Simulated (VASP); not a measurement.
ZrV2, 6 atoms in the cell. The structure is cubic, space group Fd-3m (No. 227). Conventional cell: a = 7.183 Å, b = 7.183 Å, c = 7.183 Å, α = 90.00°, β = 90.00°, γ = 90.00°. Zr (site symmetry -43m) has 12 V at 2.98 Å and 4 Zr at 3.11 Å within 3.9 Å. V (site symmetry -3m) has 6 V at 2.54 Å and 6 Zr at 2.98 Å within 3.4 Å. 

```yaml
Program: VASP 6.6.1
Task: single point
Functional: PBEsol
Potentials_or_basis: VASP PAW PBE potentials, release 64 (Zr_sv, V_sv)
Cutoff: 530 eV
k_mesh: 8 × 8 × 8
Occupations: gaussian, width 0.1 eV
Spin: no spin polarisation
Dipole_correction: no
Second_try: not_converged
Further_INCAR_settings: ALGO = All; EDIFF = 1e-06; NBANDS = 47
```

Potentials or basis: VASP PAW PBE potentials, release 64 (Zr_sv, V_sv).

The run is started by

```sh
$ cat potpaw_PBE.64/Zr_sv/POTCAR potpaw_PBE.64/V_sv/POTCAR > POTCAR
$ mpirun -np 4 vasp_std > vasp.out
```

Hardware: 4 MPI ranks on AMD EPYC 7R43 64-Core Processor (Zen 3), with other jobs on the host.

**Question.** How long does it take, and how much memory?

**Answer.** Wall time 2.4 min on 4 MPI ranks on AMD EPYC 7R43 64-Core Processor (Zen 3) (shared host), peak memory 0.37 GiB a rank. Counts: scf iterations 25, k points 29.
